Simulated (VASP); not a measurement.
Input of a VASP 6.6.1 run:

Contents of INCAR:

```
SYSTEM = Ga3BAs4
PREC = Accurate
ENCUT = 560
EDIFF = 1E-6
ISMEAR = -1
SIGMA = 0.05
LREAL = Auto
LASPH = .True.
NELM = 120
ALGO = Normal
ISIF = 2
LWAVE = .False.
LCHARG = .False.
GGA = PS
ISYM = -1
NBANDS = 286
GGA_COMPAT = .False.
```

The input KPOINTS:

```
explicit points
1
Reciprocal
  0.25000000   0.25000000   0.25000000 1
```

POSCAR

```
Ga3BAs4
1.0
   10.8678616711      0.0000000000      0.0000000000
    0.0000000000     10.8678616711      0.0000000000
    0.0000000000      0.0000000000     10.8678616711
Ga B As
24 8 32
Direct
    0.0066690000      0.9917980000      0.0093090000
    0.0072490000      0.9886990000      0.4953320000
    0.9970460000      0.5068080000      0.9979370000
    0.4946210000      0.9981480000      0.0064890000
    0.4932840000      0.9998400000      0.4947650000
    0.5045430000      0.5034560000      0.9984750000
    0.5012680000      0.5016770000      0.5017530000
    0.2567050000      0.2573200000      0.9980660000
    0.2526480000      0.2617030000      0.5032000000
    0.7470750000      0.2600810000      0.0028890000
    0.7513180000      0.2612300000      0.4959630000
    0.7578780000      0.7408710000      0.0047160000
    0.7599430000      0.7407300000      0.4968490000
    0.2523130000      0.9918160000      0.2502780000
    0.2508640000      0.9873330000      0.7476940000
    0.2486520000      0.5039240000      0.2537310000
    0.7501440000      0.9988940000      0.2504090000
    0.7475170000      0.0057420000      0.7533270000
    0.9970490000      0.2590720000      0.2562220000
    0.0016660000      0.2612540000      0.7462690000
    0.0048480000      0.7415550000      0.7465700000
    0.4993290000      0.2620570000      0.7524020000
    0.4933620000      0.7446760000      0.2493850000
    0.4903930000      0.7422750000      0.7510140000
    0.9996810000      0.5081050000      0.4978980000
    0.2396930000      0.7417650000      0.9992140000
    0.2398740000      0.7349200000      0.4964800000
    0.2424490000      0.5095470000      0.7452910000
    0.7521330000      0.4979460000      0.2522490000
    0.7555580000      0.5019980000      0.7395470000
    0.0079770000      0.7374200000      0.2512770000
    0.5054710000      0.2558180000      0.2480270000
    0.1264180000      0.1324930000      0.1286230000
    0.1270150000      0.1221920000      0.6227150000
    0.1246440000      0.6424400000      0.1236070000
    0.1309610000      0.6152920000      0.6110510000
    0.6119320000      0.1382530000      0.1359410000
    0.6199820000      0.1313160000      0.6219330000
    0.6398360000      0.6133390000      0.1435780000
    0.6390220000      0.6137390000      0.6362080000
    0.3912650000      0.3674810000      0.1382250000
    0.3625600000      0.3968020000      0.6429690000
    0.3588750000      0.8526180000      0.1064080000
    0.3557740000      0.8536050000      0.6026630000
    0.8644250000      0.3912030000      0.1384550000
    0.8777400000      0.4046980000      0.6193090000
    0.8921960000      0.8565000000      0.1446490000
    0.8761420000      0.8757850000      0.6280620000
    0.3883550000      0.1458570000      0.3618970000
    0.3765570000      0.1229660000      0.8710050000
    0.3635160000      0.6351810000      0.3908020000
    0.3446180000      0.6220200000      0.8782150000
    0.8779460000      0.1227460000      0.3781530000
    0.8800340000      0.1276630000      0.8823810000
    0.8903920000      0.6119120000      0.3641070000
    0.8623150000      0.6106970000      0.8560880000
    0.1107210000      0.3914270000      0.3913600000
    0.1383930000      0.3944310000      0.8637550000
    0.1254360000      0.8415200000      0.3748360000
    0.1352740000      0.8570930000      0.8876110000
    0.6245090000      0.3784470000      0.3526050000
    0.6433310000      0.3936430000      0.8566950000
    0.6239500000      0.8697260000      0.3750380000
    0.6242320000      0.8720020000      0.8809540000
```

Potentials or basis: VASP PAW PBE potentials, release 64 (Ga_d, B, As).

Command:

```sh
$ cat potpaw_PBE.64/Ga_d/POTCAR potpaw_PBE.64/B/POTCAR potpaw_PBE.64/As/POTCAR > POTCAR
$ mpirun -np 1 vasp_std > vasp.out
```

**Question.** What does it give for the largest force?

**Answer.** 0.065 eV/Å.

**Question.** Estimate the band gap on the k mesh.

**Answer.** 1.25 eV.

**Question.** Estimate the pressure.

**Answer.** 0.2 GPa.

Stress tensor (GPa, compression positive):
```
 0.13 -1.02 -0.90
-1.02  0.46 -0.83
-0.90 -0.83  0.09
```

Caveat: the PAW data sets were made with another functional, which shifts forces and pressure a little; a shifted mesh leaves out Γ, where band edges can lie. A k mesh can miss the band edges.

Cost: the PBEsol single point behind this (64 atoms in its input) took 17 min (wall time) on one MPI rank of Intel Xeon Platinum 8488C (Sapphire Rapids). The host was shared, so the time is rough.
